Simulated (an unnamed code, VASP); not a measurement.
# GaN in VASP and in the unnamed code

File POSCAR:

```
GaN
1.0
    0.0000000000      2.2489367673      2.2489367673
    2.2489367673      0.0000000000      2.2489367673
    2.2489367673      2.2489367673      0.0000000000
Ga N
1 1
Direct
    0.0000000000      0.0000000000      0.0000000000
    0.7500000000      0.7500000000      0.7500000000
```

Contents of INCAR.step1:

```
SYSTEM = GaN
PREC     = Accurate       ! precision mode
ENCUT    = 1460           ! plane-wave cutoff, eV
ISMEAR   = 0              ! smearing method
SIGMA    = 0.05           ! smearing width, eV
LREAL    = .FALSE.        ! projectors in reciprocal space
LASPH    = .TRUE.         ! aspherical terms in the spheres
NELM     = 120            ! most SCF steps
NBANDS   = 16             ! bands
GGA      = PE             ! functional
ALGO     = Normal         ! electronic algorithm
EDIFF    = 1E-5           ! SCF threshold, eV
LWAVE    = .TRUE.         ! write WAVECAR
LCHARG   = .FALSE.        ! write CHGCAR
GGA_COMPAT= .FALSE.
```

INCAR.step2

```
SYSTEM = GaN
PREC     = Accurate       ! precision mode
ENCUT    = 1460           ! plane-wave cutoff, eV
EDIFF    = 1E-6           ! SCF threshold, eV
ISMEAR   = 0              ! smearing method
SIGMA    = 0.05           ! smearing width, eV
LREAL    = .FALSE.        ! projectors in reciprocal space
LASPH    = .TRUE.         ! aspherical terms in the spheres
NELM     = 120            ! most SCF steps
ALGO     = Normal         ! electronic algorithm
ISIF     = 2              ! what is computed and relaxed
LWAVE    = .FALSE.        ! write WAVECAR
LCHARG   = .FALSE.        ! write CHGCAR
METAGGA  = R2SCAN         ! meta-GGA
LMIXTAU  = .TRUE.       
NBANDS   = 16             ! bands
ISTART   = 1            
GGA_COMPAT= .FALSE.
```

Contents of KPOINTS:

```
Automatic mesh
0
G
  10 10 10
  0 0 0
```

Input for the unnamed code:

```yaml
crystal:
  lattice:
    - [0.0, 2.2489367673, 2.2489367673]
    - [2.2489367673, 0.0, 2.2489367673]
    - [2.2489367673, 2.2489367673, 0.0]
  atoms:
    - { symbol: Ga, position: [0.0, 0.0, 0.0] }
    - { symbol: "N", position: [0.75, 0.75, 0.75] }
basis:
  ecutwfc: 500
kpoints:
  mp_grid: { grid: [10, 10, 10] }
hamiltonian:
  xc: r2scan
scf:
  occupations: { method: gaussian, width: 0.05 }
output:
  forces: true
  stress: true
  eigenvalues: true
```

Alike in both runs: task single point; functional r2SCAN; k mesh 10 × 10 × 10; occupations gaussian, width 0.05 eV; no spin polarisation.

|  | VASP | unnamed code |
| --- | --- | --- |
| version | VASP 6.6.1 | unnamed code |
| potentials or method | VASP PAW PBE potentials, release 64 (Ga_d, N_h) | scalar-relativistic, plane waves, PAW |
| plane-wave cutoff (eV) | 1460 | 500 |
| valence electrons in the cell | 18 | 18 |

```tsv
	VASP	unnamed code	unnamed code less VASP
gap on the k mesh at the Fermi level (eV)	2.16	2.17	+0.009
least direct gap on the mesh (eV)	2.16	2.17	+0.009
pressure (GPa)	1.1	0.0	-1.12
```

VASP's potentials were made for PBE, not for r2SCAN. With one functional, cell and mesh, what is left measures potentials, basis and numerics.

How long it took:

|  | VASP | unnamed code |
| --- | --- | --- |
| wall time | not given | 5.3 s |
| run on | 1 core | 1 thread |
| processor | Intel Xeon Platinum 8375C (Ice Lake) | Intel Xeon Platinum 8259CL (Skylake/Cascade Lake) |
| launch command | `mpirun -np 1 vasp_std > vasp.out` | `dft run input.yaml --threads 1 --pin off --max-ram 2560MiB --backend cpu --events-out ev --progress --plain --runs-dir out` |

Each run was timed once on a shared host, so it is rough. A run may also have computed things that aren't shown. The unnamed code was a development build.
